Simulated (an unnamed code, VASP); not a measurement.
**MoSe in VASP and in the unnamed code**

```
Mo Se
1.0
     4.02101    0.00000    0.00000
    -2.01050    3.48230    0.00000
     0.00000    0.00000    6.81577
Mo Se
2 2
Direct
  0.00000 0.00000 0.00000
  0.00000 0.00000 0.50000
  0.33333 0.66667 0.25000
  0.66667 0.33333 0.75000
```

Alike in both runs: functional PBE; k mesh 12 × 12 × 6; occupations gaussian, width 0.1 eV; collinear spin; Hubbard terms Mo d U = 4.38 eV.

The unnamed code relaxed the structure, and its values are those at the end. VASP's run is a single point on that final structure, the one shown.

|  | VASP | unnamed code |
| --- | --- | --- |
| version | VASP 6.6.1 | unnamed code |
| potentials or method | VASP PAW PBE potentials, release 64 (Mo_sv, Se) | scalar-relativistic, plane waves, PAW |
| plane-wave cutoff (eV) | 520 | 420 |
| valence electrons in the cell | 40 | 60 |

|  | VASP | unnamed code | unnamed code less VASP |
| --- | --- | --- | --- |
| gap on the k mesh at the Fermi level (eV) | none | none | - |
| pressure (GPa) | -1.3 | 0.0 | +1.28 |
| net moment per atom (μB) | 2.00 | 2.00 | 0.000 |
| size of the moment on the site where the two differ most (μB) | 3.63 | 3.41 | -0.225 |

Site moments also hang on the region over which each program counts them. The programs project onto different local orbitals, so the same U acts differently, and such runs can settle in different states. A gap of «none» marks a metal or a gap that the smearing closes. VASP's potentials hold 40 valence electrons a cell and the unnamed code's 60, so a difference there can come from the potentials and not from the codes. The unnamed code's warnings: filled band counts differ across k points.

Run times:

|  | VASP | unnamed code |
| --- | --- | --- |
| wall time | not given | 5.1 min |
| run on | 1 core | 1 thread |
| processor | Intel Xeon 8481C | Intel Xeon at 2.5 GHz (Skylake/Cascade Lake) |
| launch command | `mpirun -np 1 vasp_std > vasp.out` | `dft run input.yaml --threads 1 --pin off --max-ram 2560MiB --backend cpu --events-out ev --progress --plain --runs-dir out` |

Each time is that of a single run on a host shared with other jobs, which can slow it. The unnamed code's time covers its whole relaxation, of 4 steps. The unnamed code was a development build.
